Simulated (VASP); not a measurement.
Crystal: LiCl.

```
Li Cl
1.0
     0.00000    2.54212    2.54212
     2.54212    0.00000    2.54212
     2.54212    2.54212    0.00000
Li Cl
1 1
Direct
  0.00000 0.00000 0.00000
  0.50000 0.50000 0.50000
```

- Program: VASP 6.6.1
- Task: relaxation of cell and atoms
- Functional: LDA
- Potentials or basis: VASP PAW LDA potentials, release 64 (Li_sv, Cl)
- Cutoff: 750 eV
- k mesh: 6 × 6 × 6
- Occupations: gaussian, width 0.02 eV
- Spin: no spin polarisation

At the start: pressure -2.6 GPa; volume 16.43 Å³/atom.

Task: How do energy, volume and symmetry change on relaxing?

Result: Over 4 steps the energy falls by 9.8 meV/atom and the volume is 15.27 Å³/atom (-7.0 %); space group Fm-3m (No. 225, to 0.1 Å) before and after.

Step by step:
| step | energy change (eV) | largest force (eV/Å) | pressure (GPa) | volume (Å³) |
| --- | --- | --- | --- | --- |
| 1 | 0.0000 | 0.0000 | -2.57 | 32.86 |
| 2 | -0.0151 | 0.0000 | -1.32 | 31.62 |
| 3 | -0.0197 | 0.0000 | -0.09 | 30.62 |
| 4 | -0.0197 | 0.0000 | 0.01 | 30.55 |

Final structure:
```
Li Cl
1.0
     0.00000    2.48112    2.48112
     2.48112    0.00000    2.48112
     2.48112    2.48112    0.00000
Li Cl
1 1
Direct
  0.00000 0.00000 0.00000
  0.50000 0.50000 0.50000
```

Cost: the LDA cell relaxation behind this (2 atoms in its input) took 12 s (wall time) on one MPI rank of Intel Xeon 8481C. The command was `mpirun -np 1 vasp_std > vasp.out`. The host was shared with other jobs, which can slow a run.
